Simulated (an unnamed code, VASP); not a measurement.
Two plane-wave programs on Cd4SeS3

File INCAR:

```
  PREC = Accurate
  ENCUT = 520
  EDIFF = 1E-6
  ISMEAR = 0
  SIGMA = 0.02
  LREAL = F
  LASPH = T
  NELM = 100
  ALGO = Normal
  ISIF = 2
  LWAVE = F
  LCHARG = F
  GGA = PE
  NBANDS = 46
```

Contents of KPOINTS:

```
Automatic mesh
0
Gamma
  6 6 4
```

Contents of POSCAR:

```
Cd4SeS3
1.0
    4.2418401000      0.0000000000      0.0000000000
    0.0000000000      4.2418401000      0.0000000000
    0.0000000000      0.0000000000     11.9614623000
Cd Se S
4 1 3
Direct
    0.5000000000      0.0000000000      0.6216120000
    0.0000000000      0.5000000000      0.8655710000
    0.5000000000      0.0000000000      0.1344290000
    0.0000000000      0.5000000000      0.3783880000
    0.0000000000      0.0000000000      0.0000000000
    0.5000000000      0.5000000000      0.2565630000
    0.0000000000      0.0000000000      0.5000000000
    0.5000000000      0.5000000000      0.7434370000
```

Input for the unnamed code:

```yaml
crystal:
  lattice:
    - [4.2418401, 0.0, 0.0]
    - [0.0, 4.2418401, 0.0]
    - [0.0, 0.0, 11.9614623]
  atoms:
    - { symbol: Cd, position: [0.5, 0.0, 0.621612] }
    - { symbol: Cd, position: [0.0, 0.5, 0.865571] }
    - { symbol: Cd, position: [0.5, 0.0, 0.134429] }
    - { symbol: Cd, position: [0.0, 0.5, 0.378388] }
    - { symbol: Se, position: [0.0, 0.0, 0.0] }
    - { symbol: S, position: [0.5, 0.5, 0.256563] }
    - { symbol: S, position: [0.0, 0.0, 0.5] }
    - { symbol: S, position: [0.5, 0.5, 0.743437] }
basis:
  ecutwfc: 420
kpoints:
  mp_grid: { grid: [6, 6, 4] }
hamiltonian:
  xc: pbe
scf:
  occupations: { method: gaussian, width: 0.02 }
  n_extra_bands: 32
output:
  forces: false
  stress: false
  eigenvalues: true
  optics: { e_range: [0, 14], sigma: 0.1, nscf_kmesh: { grid: [9, 9, 6] } }
checkpoint:
  read: start.run
  write: ck
  compress: false
  write_wavefunctions: false
  write_every: 100000
```

Alike in both runs: task single point; functional PBE; k mesh 6 × 6 × 4; occupations gaussian, width 0.02 eV; no spin polarisation.

|  | VASP | unnamed code |
| --- | --- | --- |
| version | VASP 6.6.1 | unnamed code |
| potentials or method | VASP PAW PBE potentials, release 64 (Cd, Se, S) | scalar-relativistic, plane waves, PAW |
| plane-wave cutoff (eV) | 520 | 420 |
| valence electrons in the cell | 72 | 114 |

|  | VASP | unnamed code | unnamed code less VASP |
| --- | --- | --- | --- |
| gap on the k mesh at the Fermi level (eV) | 0.84 | 0.84 | -0.001 |
| least direct gap on the mesh (eV) | 0.84 | 0.84 | -0.001 |

The functional is the same, so the differences come from potentials, cutoffs and numerics. VASP's potentials hold 72 valence electrons a cell and the unnamed code's 114, so a difference there can come from the potentials and not from the codes.

How long it took:

- unnamed code: 221 s of wall time on 4 threads of an Arm Neoverse V2, started by `dft run input.yaml --threads 4 --pin off --max-ram 8192MiB --backend cpu --events-out ev --progress --plain --runs-dir out`.

Each run was timed once on a host shared with other jobs, which can slow it. A run may also have computed things that aren't shown. The unnamed code was a development build.
